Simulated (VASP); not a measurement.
A run of VASP 6.6.1 is set up as follows.

Contents of INCAR:

```
PREC = Accurate ; ENCUT = 500
EDIFF = 1E-6 ; ISMEAR = -1
SIGMA = 0.05 ; LREAL = Auto
LASPH = True ; NELM = 120
ALGO = Normal ; ISIF = 2
LWAVE = False ; LCHARG = False
GGA = PS ; ISYM = 0
NBANDS = 202 ; GGA_COMPAT = False
```

KPOINTS

```
Automatic mesh
0
Gamma
  1 1 1
  0.25 0.25 0.25
```

The input POSCAR:

```
Cs4SnPb3I12
1.0
   12.4046179779      0.0000000000      0.0000000000
    0.0000000000     12.4046179779      0.0000000000
    0.0000000000      0.0000000000     12.4046179779
Cs Pb Sn I
8 6 2 24
Direct
    0.0000770000      0.0028020000      0.0004470000
    0.9998820000      0.0011770000      0.4991110000
    0.0013440000      0.4983670000      0.9990130000
    0.0009500000      0.5002680000      0.4983360000
    0.4984020000      0.9958730000      0.0008480000
    0.5012420000      0.9996840000      0.4998530000
    0.4963900000      0.5012460000      0.9999730000
    0.5018430000      0.5011690000      0.4977790000
    0.2509450000      0.2487280000      0.2496860000
    0.2508490000      0.2486810000      0.7495210000
    0.2498360000      0.7485660000      0.7500310000
    0.7506980000      0.2494130000      0.2491470000
    0.7504680000      0.2500480000      0.7492640000
    0.7518090000      0.7495080000      0.2495440000
    0.2515910000      0.7485720000      0.2502160000
    0.7499490000      0.7500380000      0.7496850000
    0.2518510000      0.2516970000      0.0005430000
    0.2494880000      0.2500920000      0.5005240000
    0.2517440000      0.7483320000      0.0030840000
    0.2520100000      0.7493520000      0.4974570000
    0.7517070000      0.2488420000      0.0000760000
    0.7497470000      0.2497300000      0.5001600000
    0.7514980000      0.7521500000      0.9970990000
    0.7480180000      0.7504690000      0.5025200000
    0.0004750000      0.2502070000      0.2517050000
    0.0002310000      0.2496570000      0.7518090000
    0.0033580000      0.7492910000      0.2499850000
    0.9977330000      0.7511560000      0.7496510000
    0.5002980000      0.2507040000      0.2529310000
    0.5004610000      0.2511260000      0.7519290000
    0.4978510000      0.7493650000      0.2492790000
    0.5031910000      0.7481860000      0.7507580000
    0.2506480000      0.9967340000      0.2504460000
    0.2514360000      0.9992430000      0.7519380000
    0.2490030000      0.5024050000      0.2508350000
    0.2491490000      0.4993640000      0.7517990000
    0.7499530000      0.9997890000      0.2520180000
    0.7496230000      0.9971900000      0.7494700000
    0.7493990000      0.5000330000      0.2502430000
    0.7507770000      0.5029650000      0.7487300000
```

Potentials or basis: VASP PAW PBE potentials, release 64 (Cs_sv, Pb_d, Sn_d, I).

Launch:

```bash
$ cat potpaw_PBE.64/Cs_sv/POTCAR potpaw_PBE.64/Pb_d/POTCAR potpaw_PBE.64/Sn_d/POTCAR potpaw_PBE.64/I/POTCAR > POTCAR
$ mpirun -np 1 vasp_std > vasp.out
```

Problem. What does it give for the pressure?

Solution. 0.0 GPa.

Problem. What does it give for the largest force?

Solution. 0.043 eV/Å.

Forces on the atoms (eV/Å):
```
Cs  -0.006 -0.009 -0.007
Cs  -0.004 -0.006  0.001
Cs  -0.001  0.006 -0.005
Cs  -0.001  0.005  0.001
Cs   0.003 -0.006 -0.007
Cs   0.006 -0.006  0.001
Cs   0.001  0.004 -0.006
Cs   0.005  0.005  0.002
Pb  -0.016  0.023  0.024
Pb  -0.015  0.030  0.027
Pb   0.015  0.020  0.000
Pb  -0.008  0.011  0.023
Pb  -0.004  0.001  0.017
Pb  -0.023  0.010  0.002
Sn  -0.022  0.018  0.000
Sn   0.015 -0.003  0.011
I   -0.002 -0.001 -0.011
I   -0.010 -0.004 -0.020
I    0.000 -0.001 -0.028
I    0.002  0.000  0.020
I    0.002 -0.005 -0.018
I    0.002 -0.002 -0.017
I    0.000 -0.003  0.019
I    0.003 -0.006 -0.021
I    0.013 -0.005  0.002
I    0.014 -0.009  0.003
I    0.004  0.003  0.007
I    0.006  0.005 -0.009
I    0.012  0.002 -0.007
I    0.007  0.003  0.000
I    0.031 -0.002 -0.005
I   -0.032 -0.001  0.003
I    0.000  0.002 -0.007
I    0.007 -0.023  0.006
I    0.000 -0.032 -0.001
I   -0.009 -0.006 -0.001
I    0.002 -0.014  0.001
I   -0.003  0.017 -0.002
I   -0.007 -0.006 -0.001
I    0.010 -0.017  0.003
```

Caveat: the PAW data sets were made with another functional, which shifts forces and pressure a little.

Run time: the PBEsol single point behind this (40 atoms in its input) took 58 min (wall time) on one MPI rank of Intel Xeon 8259CL. The host was shared, so the time is rough.
